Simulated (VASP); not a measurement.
# ZnO in VASP: further runs, part 2 of 3

VASP 6.6.1.

### Step 3. Single point, r2SCAN (strain +0.5%)

File POSCAR:

```
ZnO
1.0
    0.0000000000      2.1444392384      2.1444392384
    2.1444392384      0.0000000000      2.1444392384
    2.1444392384      2.1444392384      0.0000000000
Zn O
1 1
Direct
    0.0000000000      0.0000000000      0.0000000000
    0.5000000000      0.5000000000      0.5000000000
```

File INCAR.step1:

```
SYSTEM = ZnO
PREC = Accurate
ENCUT = 1480
ISMEAR = 0
SIGMA = 0.01
LREAL = .FALSE.
LASPH = .TRUE.
NELM = 120
NBANDS = 16
GGA = PE
ALGO = Normal
EDIFF = 1E-5
LWAVE = .TRUE.
LCHARG = .FALSE.
GGA_COMPAT = .FALSE.
```

File INCAR.step2:

```
SYSTEM = ZnO
PREC = Accurate
ENCUT = 1480
EDIFF = 1E-6
ISMEAR = 0
SIGMA = 0.01
LREAL = .FALSE.
LASPH = .TRUE.
NELM = 120
ALGO = Normal
ISIF = 2
LWAVE = .FALSE.
LCHARG = .FALSE.
METAGGA = R2SCAN
LMIXTAU = .TRUE.
NBANDS = 16
ISTART = 1
GGA_COMPAT = .FALSE.
```

File KPOINTS:

```
Automatic mesh
0
G
  10 10 10
  0 0 0
```

Potentials or basis: VASP PAW PBE potentials, release 64 (Zn, O_h).

Launch:

```bash
$ cat potpaw_PBE.64/Zn/POTCAR potpaw_PBE.64/O_h/POTCAR > POTCAR
$ cp INCAR.step1 INCAR
$ mpirun -np 1 vasp_std > vasp.out
$ cp INCAR.step2 INCAR
$ mpirun -np 1 vasp_std > vasp.out
```

OUTCAR:

```text
SYSTEM = ZnO
   PREC = Accurate
   ENCUT = 1480
   EDIFF = 1E-6
   ISMEAR = 0
   LREAL = .FALSE.
   LASPH = .TRUE.
   NELM = 120
   ISIF = 2
   METAGGA = R2SCAN
   ISTART = 1

 ion  position               nearest neighbor table
   1  0.000  0.000  0.000-   2 2.14   2 2.14   2 2.14   2 2.14   2 2.14   2 2.14
   2  0.500  0.500  0.500-   1 2.14   1 2.14   1 2.14   1 2.14   1 2.14   1 2.14

  LATTYP: Found a face centered cubic cell.
 ALAT       =     4.2888784768

  Lattice vectors:

 A1 = (   0.0000000000,   2.1444392384,   2.1444392384)
 A2 = (   2.1444392384,   0.0000000000,   2.1444392384)
 A3 = (   2.1444392384,   2.1444392384,   0.0000000000)

Analysis of symmetry for initial positions (statically):
=====================================================================
 Subroutine PRICEL returns:
 Original cell was already a primitive cell.

 Routine SETGRP: Setting up the symmetry group for a
 face centered cubic supercell.

 Subroutine GETGRP returns: Found 48 space group operations
 (whereof 48 operations were pure point group operations)
 out of a pool of 48 trial point group operations.

The static configuration has the point symmetry O_h .

Analysis of symmetry for dynamics (positions and initial velocities):
=====================================================================
 Subroutine PRICEL returns:
 Original cell was already a primitive cell.

 Routine SETGRP: Setting up the symmetry group for a
 face centered cubic supercell.

 Subroutine GETGRP returns: Found 48 space group operations
 (whereof 48 operations were pure point group operations)
 out of a pool of 48 trial point group operations.

The dynamic configuration has the point symmetry O_h .

 Subroutine INISYM returns: Found 48 space group operations
 (whereof 48 operations are pure point group operations),
 and found     1 'primitive' translations

----------------------------------------------------------------------------------------

                                     Primitive cell

  volume of cell :      19.7229

  direct lattice vectors                    reciprocal lattice vectors
     0.000000000  2.144439238  2.144439238    -0.233161188  0.233161188  0.233161188
     2.144439238  0.000000000  2.144439238     0.233161188 -0.233161188  0.233161188
     2.144439238  2.144439238  0.000000000     0.233161188  0.233161188 -0.233161188

  length of vectors
     3.032695055  3.032695055  3.032695055     0.403847024  0.403847024  0.403847024

  position of ions in fractional coordinates (direct lattice)
     0.000000000  0.000000000  0.000000000
     0.500000000  0.500000000  0.500000000

  ion indices of the primitive-cell ions
   primitive index   ion index
                 1           1
                 2           2

----------------------------------------------------------------------------------------

 KPOINTS: Automatic mesh

Automatic generation of k-mesh.
 Grid dimensions read from file:
 generate k-points for:   10   10   10

 Generating k-lattice:

  Cartesian coordinates                     Fractional coordinates (reciprocal lattice)
    -0.023316119  0.023316119  0.023316119     0.100000000  0.000000000  0.000000000
     0.023316119 -0.023316119  0.023316119     0.000000000  0.100000000  0.000000000
     0.023316119  0.023316119 -0.023316119     0.000000000  0.000000000  0.100000000

  Length of vectors
     0.040384702  0.040384702  0.040384702

  Shift w.r.t. Gamma in fractional coordinates (k-lattice)
     0.000000000  0.000000000  0.000000000

 Subroutine IBZKPT returns following result:
 ===========================================

 Found     47 irreducible k-points:

 Following reciprocal coordinates:
            Coordinates               Weight
  0.000000  0.000000  0.000000      1.000000
  0.100000  0.000000  0.000000      8.000000
  0.200000  0.000000  0.000000      8.000000
  0.300000  0.000000  0.000000      8.000000
  0.400000  0.000000  0.000000      8.000000
  0.500000  0.000000  0.000000      4.000000
[... 16 lines left out ...]
  0.300000  0.300000  0.000000      6.000000
  0.400000  0.300000  0.000000     24.000000
 [... further k-points ...]
   k-points           NKPTS =     47   k-points in BZ     NKDIM =     47   number of bands    NBANDS=     16
   number of dos      NEDOS =    301   number of ions     NIONS =      2
   total plane-waves  NPLWV =  64000
   dimension x,y,z NGX =    40 NGY =   40 NGZ =   40
   dimension x,y,z NGXF=    80 NGYF=   80 NGZF=   80
   ions per type =               1   1
   NGX,Y,Z   is equivalent  to a cutoff of  21.93, 21.93, 21.93 a.u.
   NGXF,Y,Z  is equivalent  to a cutoff of  43.85, 43.85, 43.85 a.u.
 SYSTEM =  ZnO
   PREC   = accura    normal or accurate (medium, high low for compatibility)
   ISTART =      1    job   : 0-new  1-cont  2-samecut
   ICHARG =      0    charge: 1-file 2-atom 10-const
   ISPIN  =      1    spin polarized calculation?
   LNONCOLLINEAR =      F non collinear calculations
   LSORBIT =      F    spin-orbit coupling
   LASPH  =      T    aspherical Exc in radial PAW
   ENCUT  = 1480.0 eV 108.78 Ry   10.43 a.u.   9.51  9.51  9.51*2*pi/ulx,y,z
   NELM   =    120;   NELMIN=  2; NELMDL=  0     # of ELM steps
   EDIFF  = 0.1E-05   stopping-criterion for ELM
   LREAL  =      F    real-space projection
   EDIFFG = 0.1E-04   stopping-criterion for IOM
   NSW    =      0    number of steps for IOM
   IBRION =     -1    ionic relax: 0-MD 1-quasi-New 2-CG
   NFREE  =      0    steps in history (QN), initial steepest desc. (CG)
   ISIF   =      2    stress and relaxation
   ISYM   =      2    0-nonsym 1-usesym 2-fastsym
   POTIM  = 0.5000    time-step for ionic-motion
   TEBEG  =    0.0;   TEEND  =   0.0 temperature during run
   PSTRESS=    0.0 pullay stress
   NELECT =      18.0000    total number of electrons
   NUPDOWN=      -1.0000    fix difference up-down
   EMIN   =  10.00;   EMAX   =-10.00  energy-range for DOS
   EFERMI =   0.00;   METHOD = LEGACY
   ISMEAR =     0;   SIGMA  =   0.01  broadening in eV -4-tet -1-fermi 0-gaus
   EFERMI_NEDOS =   21; number of points for ismear=-14 and -15
   IALGO  =     38    algorithm
   IMIX   =      4    mixing-type and parameters
     AMIX     =   0.40;   BMIX     =  1.00
     AMIX_MAG =   1.60;   BMIX_MAG =  1.00
  volume/ion in A,a.u.               =       9.86        66.55
  Fermi-wavevector in a.u.,A,eV,Ry     =   1.587969  3.000826 34.309055  2.521644
  Thomas-Fermi vector in A             =   2.687044
   LORBIT       =      0    0 simple, 1 ext, 2 COOP (PROOUT), +10 PAW based schemes
   METAGGA = R2SCAN    functional components
   LHFCALC =     F    Hartree Fock is set to
   AEXX    =    0.0000 exact exchange contribution
   IVDW    =     0    specifies the selected vdW correction
   LEPSILON=     F    determine dielectric tensor
   LRPA    =     F    only Hartree local field effects (RPA)
 non-spin polarized calculation
 Gauss-broadening in eV      SIGMA  =   0.01
  energy-cutoff  :     1480.00
  volume of cell :       19.72
 maximum number of plane-waves:      2637
 NGX is ok and might be reduce to    40

 number of electron      17.9999999 magnetization

 Free energy of the ion-electron system (eV)
  ---------------------------------------------------
  ext. energy  EPLUGINS =         0.00000000
  ---------------------------------------------------
  free energy    TOTEN  =       -17.96598544 eV

  energy without entropy =      -17.96598544  energy(sigma->0) =      -17.96598544

 E-fermi :   2.8466     XC(G=0): -13.0354

 val. band max:        2.6838920274   @ k =   0.5000   0.0000   0.0000
 cond. band min:       4.1620401178   @ k =   0.0000   0.0000   0.0000
 fundamental gap:      1.4781480903
 Fermi energy:         2.8466039642

 k-point     1 :       0.0000    0.0000    0.0000
  band No.  band energies     occupation
      1     -16.7813      2.00000
      2      -2.2033      2.00000
      3      -2.2033      2.00000
      4      -2.2033      2.00000
      5      -2.0204      2.00000
      6      -2.0204      2.00000
[... 8 lines left out ...]
     15      23.2145      0.00000
     16      23.2145      0.00000
[... 419 lines left out ...]
 k-point    24 :       0.4000    0.3000    0.0000
  band No.  band energies     occupation
      1     -15.6251      2.00000
      2      -3.5107      2.00000
      3      -2.5891      2.00000
      4      -2.2018      2.00000
      5      -1.9750      2.00000
      6      -1.7826      2.00000
[... 8 lines left out ...]
     15      31.2260      0.00000
     16      31.6237      0.00000

 [... further k-points ...]

------------------------ aborting loop because EDIFF is reached ----------------------------------------

  FORCE on cell =-STRESS in cart. coord.  units (eV):
  Direction    XX          YY          ZZ          XY          YZ          ZX
  --------------------------------------------------------------------------------------
  -------------------------------------------------------------------------------------
  Total       -0.2051112     -0.2051112     -0.2051112      0.0000000      0.0000000     -0.0000000
  in kB      -16.6620614    -16.6620614    -16.6620614      0.0000000      0.0000000     -0.0000000
  external PRESSURE =     -16.6620614 kB  Pullay stress =       0.0000000 kB

 VOLUME and BASIS-vectors are now :
 -----------------------------------------------------------------------------
  energy-cutoff  :     1480.00
  volume of cell :       19.72
      direct lattice vectors                 reciprocal lattice vectors
     0.000000000  2.144439238  2.144439238    -0.233161188  0.233161188  0.233161188
     2.144439238  0.000000000  2.144439238     0.233161188 -0.233161188  0.233161188
     2.144439238  2.144439238  0.000000000     0.233161188  0.233161188 -0.233161188

 POSITION                                       TOTAL-FORCE (eV/Angst)
 -----------------------------------------------------------------------------------
      0.00000      0.00000      0.00000        -0.000000      0.000000      0.000000
      2.14444      2.14444      2.14444         0.000000     -0.000000     -0.000000
 -----------------------------------------------------------------------------------
    total drift:                                0.000000     -0.000000     -0.000000

  FREE ENERGIE OF THE ION-ELECTRON SYSTEM (eV)
  ---------------------------------------------------
  free  energy   TOTEN  =       -17.9659854418 eV

  energy  without entropy=      -17.9659854418  energy(sigma->0) =      -17.96598544
```

Run time: 2.1 min. Hardware: 1 thread of Intel Xeon 6975P-C (Granite Rapids), shared host; peak memory 0.31 GiB.

What came out:

```
Free energy            : -17.9660 eV
Pressure               : -1.7 GPa
Band gap on the k mesh : 1.48 eV (least direct gap 2.86 eV)
```

Caveat: the cell differs from its parent crystal (strain +0.5%); the structure was generated, so it needn't be the stable form of ZnO; the PAW data sets were made with another functional, which shifts forces and pressure a little. A k mesh can miss the band edges.

### Step 4. Single point, r2SCAN (uniaxial x strain -2.0%)

File POSCAR:

```
ZnO
1.0
    0.0000000000      2.1337703864      2.1337703864
    2.0910949787      0.0000000000      2.1337703864
    2.0910949787      2.1337703864      0.0000000000
Zn O
1 1
Direct
    0.0000000000      0.0000000000      0.0000000000
    0.5000000000      0.5000000000      0.5000000000
```

File INCAR.step1:

```
SYSTEM = ZnO
PREC     = Accurate       ! precision mode
ENCUT    = 1480           ! plane-wave cutoff, eV
ISMEAR   = 0              ! smearing method
SIGMA    = 0.01           ! smearing width, eV
LREAL    = .False.        ! projectors in reciprocal space
LASPH    = .True.         ! aspherical terms in the spheres
NELM     = 120            ! most SCF steps
NBANDS   = 16             ! bands
GGA      = PE             ! functional
ALGO     = Normal         ! electronic algorithm
EDIFF    = 1E-5           ! SCF threshold, eV
LWAVE    = .True.         ! write WAVECAR
LCHARG   = .False.        ! write CHGCAR
GGA_COMPAT= .False.
```

File INCAR.step2:

```
SYSTEM = ZnO
PREC     = Accurate       ! precision mode
ENCUT    = 1480           ! plane-wave cutoff, eV
EDIFF    = 1E-6           ! SCF threshold, eV
ISMEAR   = 0              ! smearing method
SIGMA    = 0.01           ! smearing width, eV
LREAL    = .False.        ! projectors in reciprocal space
LASPH    = .True.         ! aspherical terms in the spheres
NELM     = 120            ! most SCF steps
ALGO     = Normal         ! electronic algorithm
ISIF     = 2              ! what is computed and relaxed
LWAVE    = .False.        ! write WAVECAR
LCHARG   = .False.        ! write CHGCAR
METAGGA  = R2SCAN         ! meta-GGA
LMIXTAU  = .True.       
NBANDS   = 16             ! bands
ISTART   = 1            
GGA_COMPAT= .False.
```

File KPOINTS:

```
regular mesh
0
Gamma
  10 10 10
  0 0 0
```

Launch:

```bash
$ cat potpaw_PBE.64/Zn/POTCAR potpaw_PBE.64/O_h/POTCAR > POTCAR
$ cp INCAR.step1 INCAR
$ mpirun -np 1 vasp_std > vasp.out
$ cp INCAR.step2 INCAR
$ mpirun -np 1 vasp_std > vasp.out
```

It took 7.4 min on 1 thread of Intel Xeon Platinum 8259CL at 2.50GHz (Skylake/Cascade Lake), shared host; peak memory 0.37 GiB.

It converged, with:

| Property | Result |
| --- | --- |
| Free energy | -17.9565 eV |
| Pressure | 5.6 GPa |
| Band gap on the k mesh | 1.59 eV (least direct gap 3.14 eV) |

Stress tensor (GPa, compression positive):
```
7.36 0.00 0.00
0.00 4.65 0.00
0.00 0.00 4.65
```

Levels at points of the mesh, in eV from the valence-band top:
```tsv
k point	band 5	band 6	band 7	band 8	band 9	band 10	band 11	band 12	band 13	band 14
(0.00, 0.00, 0.00)	-4.84	-4.80	-1.66	-1.55	-1.55	1.59	18.88	18.88	18.97	19.33
(0.50, 0.00, 0.00)	-4.59	-4.56	-3.72	-0.13	0.00	6.16	10.19	13.63	14.08	20.53
(0.50, 0.50, 0.00)	-4.48	-4.44	-4.15	-3.15	-2.96	5.08	11.67	12.03	16.68	17.13
(0.00, 0.50, 0.50)	-4.45	-4.45	-4.11	-3.13	-3.13	5.06	11.77	11.97	16.64	16.64
```

Caveat: the cell differs from its parent crystal (uniaxial x strain -2.0%); the cell stands under pressure; the structure was generated, so it needn't be the stable form of ZnO; the PAW data sets were made with another functional, which shifts forces and pressure a little. A k mesh can miss the band edges.

[end of part 2 of 3]
